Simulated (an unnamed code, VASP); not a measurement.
Two plane-wave programs on TaSi2

POSCAR

```
TaSi2
1.0
    4.7839000000      0.0000000000      0.0000000000
   -2.3919500000      4.1429789292      0.0000000000
    0.0000000000      0.0000000000      6.5700000000
Ta Si
3 6
Direct
    0.5000000000      0.0000000000      0.0000000000
    0.5000000000      0.5000000000      0.6666666667
    0.0000000000      0.5000000000      0.3333333333
    0.1589700000      0.3179400000      0.0000000000
    0.8410300000      0.1589700000      0.6666666667
    0.6820600000      0.8410300000      0.3333333333
    0.8410300000      0.6820600000      0.0000000000
    0.1589700000      0.8410300000      0.6666666667
    0.3179400000      0.1589700000      0.3333333333
```

The input INCAR.step1:

```
PREC = Accurate
ENCUT = 520
ISMEAR = 0
SIGMA = 0.05
LREAL = False
LASPH = True
NELM = 80
NBANDS = 38
GGA = PE
ALGO = Normal
EDIFF = 1E-4
LWAVE = True
LCHARG = False
```

The input INCAR.step2:

```
PREC = Accurate
ENCUT = 520
EDIFF = 1E-7
ISMEAR = 0
SIGMA = 0.05
LREAL = False
LASPH = True
NELM = 80
ALGO = Normal
ISIF = 2
LWAVE = False
LCHARG = True
METAGGA = R2SCAN
LMIXTAU = True
LELF = True
LVHAR = True
NBANDS = 38
ISTART = 1
```

KPOINTS

```
regular mesh
0
Gamma
  9 9 6
```

Input for the unnamed code:

```yaml
crystal:
  lattice:
    - [4.7839, 0.0, 0.0]
    - [-2.39195, 4.1429789292, 0.0]
    - [0.0, 0.0, 6.57]
  atoms:
    - { symbol: Ta, position: [0.5, 0.0, 0.0] }
    - { symbol: Ta, position: [0.5, 0.5, 0.6666666667] }
    - { symbol: Ta, position: [0.0, 0.5, 0.3333333333] }
    - { symbol: Si, position: [0.15897, 0.31794, 0.0] }
    - { symbol: Si, position: [0.84103, 0.15897, 0.6666666667] }
    - { symbol: Si, position: [0.68206, 0.84103, 0.3333333333] }
    - { symbol: Si, position: [0.84103, 0.68206, 0.0] }
    - { symbol: Si, position: [0.15897, 0.84103, 0.6666666667] }
    - { symbol: Si, position: [0.31794, 0.15897, 0.3333333333] }
basis:
  ecutwfc: 500
  fft_grid_basis: typed
kpoints:
  mp_grid: { grid: [9, 9, 6] }
hamiltonian:
  xc: r2scan
  pseudopotentials: { kind: paw }
scf:
  occupations: { method: gaussian, width: 0.05 }
output:
  forces: true
  stress: true
  eigenvalues: true
  bader: true
  write_density: true
  volumetric_format: npy
```

Alike in both runs: task single point; functional r2SCAN; k mesh 9 × 9 × 6; occupations gaussian, width 0.05 eV; no spin polarisation.

|  | VASP | unnamed code |
| --- | --- | --- |
| version | VASP 6.6.1 | unnamed code |
| potentials or method | VASP PAW PBE potentials, release 64 (Ta_pv, Si) | scalar-relativistic, plane waves, PAW |
| plane-wave cutoff (eV) | 520 | 500 |
| valence electrons in the cell | 57 | 63 |

The unnamed code gave:

```
gap on the k mesh at the Fermi level (eV)                     : none
pressure (GPa)                                                : -0.9
traceless stress, the component that is largest in VASP (GPa) : -0.18
rms of the force components (eV/Å)                            : 0.035
```

Estimate VASP's values.

gap on the k mesh at the Fermi level (eV): none; pressure (GPa): -0.6; traceless stress, the component that is largest in VASP (GPa): -0.25; rms of the force components (eV/Å): 0.039.

VASP's potentials were made for PBE, not for r2SCAN. Atom by atom the forces differ by 0.004 eV/Å (rms over components). A gap of «none» marks a metal or a gap that the smearing closes. With one functional, cell and mesh, what is left measures potentials, basis and numerics. VASP's potentials hold 57 valence electrons a cell and the unnamed code's 63, so a difference there can come from the potentials and not from the codes.

Spin-orbit coupling is off throughout.

Cost of the runs:

|  | unnamed code | VASP |
| --- | --- | --- |
| wall time | 115 s | not given |
| run on | 2 threads | 1 core |
| processor | AMD EPYC 7R43 (Zen 3) | Intel Xeon 6975P-C (Granite Rapids) |
| launch command | `dft run input.yaml --threads 2 --pin off --max-ram 4096MiB --backend cpu --events-out ev --progress --plain --runs-dir out` | `mpirun -np 1 vasp_std > vasp.out` |

Each time is that of a single run on a shared host, so it is rough. A run may also have computed things that aren't shown. The unnamed code was a development build. These times show the scale of the cost.
